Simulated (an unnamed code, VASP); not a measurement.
Two plane-wave programs on Pd2PtS3

```xyz
6
Lattice="-2.3995 2.3995 4.6228 2.3995 -2.3995 4.6228 2.3995 2.3995 -4.6228" Properties=species:S:1:pos:R:3 pbc="T T T"
Pd    0.0000    2.3995    2.3114
Pd    2.3995    0.0000    2.3114
Pt    0.0000    0.0000    4.6228
S     0.0000    2.3995    0.0000
S     2.3995    0.0000    0.0000
S     0.0000    0.0000    0.0000
```

Alike in both runs: functional PBE; k mesh 6 × 6 × 6; occupations gaussian, width 0.1 eV; no spin polarisation.

The unnamed code relaxed the structure, and its values are those at the end. VASP's run is a single point on that final structure, the one shown.

|  | VASP | unnamed code |
| --- | --- | --- |
| version | VASP 6.6.1 | unnamed code |
| potentials or method | VASP PAW PBE potentials, release 64 (Pd, Pt, S) | scalar-relativistic, plane waves, PAW |
| plane-wave cutoff (eV) | 520 | 420 |
| valence electrons in the cell | 48 | 72 |

|  | VASP | unnamed code | unnamed code less VASP |
| --- | --- | --- | --- |
| gap on the k mesh at the Fermi level (eV) | none | none | - |
| pressure (GPa) | 0.0 | 0.1 | +0.10 |

A gap of «none» marks a metal or a gap that the smearing closes. VASP's potentials hold 48 valence electrons a cell and the unnamed code's 72, so a difference there can come from the potentials and not from the codes.

Neither program's run includes spin-orbit coupling.

Run times:

- unnamed code: 18 s of wall time on 1 thread of an Arm Neoverse V2, started by `dft run input.yaml --threads 1 --pin off --max-ram 2560MiB --backend cpu --events-out ev --progress --plain --runs-dir out`.

Each time is that of a single run on a shared host, so it is rough. The unnamed code's time covers its whole relaxation, of 2 steps. The unnamed code was a development build. These times show the scale of the cost.
